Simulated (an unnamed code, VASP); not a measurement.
BaHfO3 in VASP and in the unnamed code

```
CELL_PARAMETERS angstrom
-2.92619 2.92619 4.26303
2.92619 -2.92619 4.26303
2.92619 2.92619 -4.26303
ATOMIC_POSITIONS crystal
Ba 0.50000 0.50000 0.00000
Hf 0.00000 0.00000 0.00000
O 0.22082 0.22082 0.00000
O 0.77918 0.77918 0.00000
O 0.75000 0.25000 0.50000
```

Alike in both runs: functional PBE; k mesh 3 × 3 × 3; occupations gaussian, width 0.15 eV; no spin polarisation.

The unnamed code relaxed the structure, and its values are those at the end. VASP's run is a single point on that final structure, the one shown.

|  | VASP | unnamed code |
| --- | --- | --- |
| version | VASP 6.6.1 | unnamed code |
| potentials or method | VASP PAW PBE potentials, release 64 (Ba_sv, Hf_pv, O) | scalar-relativistic, plane waves, PAW |
| plane-wave cutoff (eV) | 600 | 420 |
| valence electrons in the cell | 38 | 54 |

VASP gave:

| Property | Result |
| --- | --- |
| gap on the k mesh at the Fermi level (eV) | none |
| pressure (GPa) | 0.9 |
| rms of the force components (eV/Å) | 0.210 |

Problem. What did the unnamed code give for the same quantities?

Solution. gap on the k mesh at the Fermi level (eV): none; pressure (GPa): 0.4; rms of the force components (eV/Å): 0.014.

A gap of «none» marks a metal or a gap that the smearing closes. One of these differences is far larger than is usual between the two programs; its cause wasn't traced. With one functional, cell and mesh, what is left measures potentials, basis and numerics. VASP's potentials hold 38 valence electrons a cell and the unnamed code's 54, so a difference there can come from the potentials and not from the codes.

The k mesh is coarse, so the values compare programs but aren't converged. Spin-orbit coupling is off throughout.

Run times:

|  | VASP | unnamed code |
| --- | --- | --- |
| wall time | not given | 41 s |
| run on | 1 core | 1 thread |
| processor | AMD EPYC 7R43 (Zen 3) | Intel Xeon Platinum 8259CL (Skylake/Cascade Lake) |
| launch command | `mpirun -np 1 vasp_std > vasp.out` | `dft run input.yaml --threads 1 --pin off --max-ram 2560MiB --backend cpu --events-out ev --progress --plain --runs-dir out` |

Each time is that of a single run on a shared host, so it is rough. The unnamed code's time covers its whole relaxation, of 10 steps. The unnamed code was a development build.
